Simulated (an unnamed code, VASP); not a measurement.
CuI: VASP beside the unnamed code

The input INCAR:

```
ALGO = Normal
EDIFF = 1E-6
ENCUT = 520
GGA = PE
ISIF = 2
ISMEAR = 0
LASPH = T
LCHARG = F
LREAL = F
LWAVE = F
NBANDS = 16
NELM = 100
PREC = Accurate
SIGMA = 0.15
```

Contents of KPOINTS:

```
k-points
0
Gamma
  14 14 14
```

The input POSCAR:

```
CuI
1.0
    0.0000000000      2.8620890000      2.8620890000
    2.8620890000      0.0000000000      2.8620890000
    2.8620890000      2.8620890000      0.0000000000
Cu I
1 1
Direct
   -0.0370589514      0.0000000000      0.0000000000
    0.5000000000      0.5000000000      0.5000000000
```

Input for the unnamed code:

```yaml
crystal:
  lattice:
    - [0.0, 2.862089, 2.862089]
    - [2.862089, 0.0, 2.862089]
    - [2.862089, 2.862089, 0.0]
  atoms:
    - { symbol: Cu, position: [-0.0370589514, 0.0, 0.0] }
    - { symbol: I, position: [0.5, 0.5, 0.5] }
basis:
  ecutwfc: 420
kpoints:
  mp_grid: { grid: [14, 14, 14] }
hamiltonian:
  xc: pbe
scf:
  occupations: { method: gaussian, width: 0.15 }
output:
  forces: true
  stress: true
  eigenvalues: true
```

Change from the starting cell: all Cu atoms moved +0.150 Å, as atom 1 towards its neighbour atom 1 (Cu) at 4.048 Å.

Alike in both runs: task single point; functional PBE; k mesh 14 × 14 × 14; occupations gaussian, width 0.15 eV; no spin polarisation.

|  | VASP | unnamed code |
| --- | --- | --- |
| version | VASP 6.6.1 | unnamed code |
| potentials or method | VASP PAW PBE potentials, release 64 (Cu, I), cutoff 520 eV | scalar-relativistic, plane waves, PAW |
| valence electrons in the cell | 18 | 36 |

```csv
,VASP,unnamed code,unnamed code less VASP
gap on the k mesh at the Fermi level (eV),none,none,-
pressure (GPa),0.7,0.6,-0.08
"traceless stress, the component that is largest in VASP (GPa)",-0.33,-0.33,-0.001
rms of the force components (eV/Å),0.010,0.011,+0.0001
```

Atom by atom the forces differ by 0.000 eV/Å (rms over components). A gap of «none» marks a metal or a gap that the smearing closes. VASP's potentials hold 18 valence electrons a cell and the unnamed code's 36, so a difference there can come from the potentials and not from the codes.

Spin-orbit coupling is off throughout.
